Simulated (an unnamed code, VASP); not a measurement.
Mg7Fe: VASP beside the unnamed code

```
Fe Mg
1.0
     6.04733    0.00000    0.00000
    -3.02366    5.23714    0.00000
     0.00000    0.00000    4.84255
Fe Mg
1 7
Direct
  0.00000 0.00000 0.00000
  0.33333 0.66667 0.50000
  0.84313 0.68625 0.50000
  0.84313 0.15687 0.50000
  0.31375 0.15687 0.50000
  0.99930 0.49965 0.00000
  0.50035 0.49965 0.00000
  0.50035 0.00070 0.00000
```

Alike in both runs: task single point; functional PBE; k mesh 5 × 5 × 6; occupations fermi-dirac, width 0.05 eV; collinear spin.

```csv
,VASP,unnamed code
version,VASP 6.6.1,unnamed code
potentials or method,"VASP PAW PBE potentials, release 64 (Fe, Mg)",unnamed-code PAW
plane-wave cutoff (eV),520,420
valence electrons in the cell,22,86
```

VASP gave:

```
gap on the k mesh at the Fermi level (eV)                     : none
pressure (GPa)                                                : 3.6
traceless stress, the component that is largest in VASP (GPa) : -0.39
rms of the force components (eV/Å)                            : 0.066
net moment per atom (μB)                                      : 0.29
size of the moment on the site where the two differ most (μB) : 2.53
```

Problem. Estimate the unnamed code's values.

Solution. gap on the k mesh at the Fermi level (eV): none; pressure (GPa): 3.7; traceless stress, the component that is largest in VASP (GPa): -0.36; rms of the force components (eV/Å): 0.065; net moment per atom (μB): 0.29; size of the moment on the site where the two differ most (μB): 2.58.

Site moments also hang on the region over which each program counts them. Atom by atom the forces differ by 0.002 eV/Å (rms over components). A gap of «none» marks a metal or a gap that the smearing closes. With one functional, cell and mesh, what is left measures potentials, basis and numerics. VASP's potentials hold 22 valence electrons a cell and the unnamed code's 86, so a difference there can come from the potentials and not from the codes.

How long it took:

- unnamed code: 9.1 s of wall time on 4 threads of an Arm Neoverse V2, started by `dft run input.yaml --threads 4 --pin off --max-ram 10240MiB --backend cpu --events-out ev --progress --plain --runs-dir out`.

Each time is that of a single run on a host shared with other jobs, which can slow it. A run may also have computed things that aren't shown. The unnamed code was a development build.
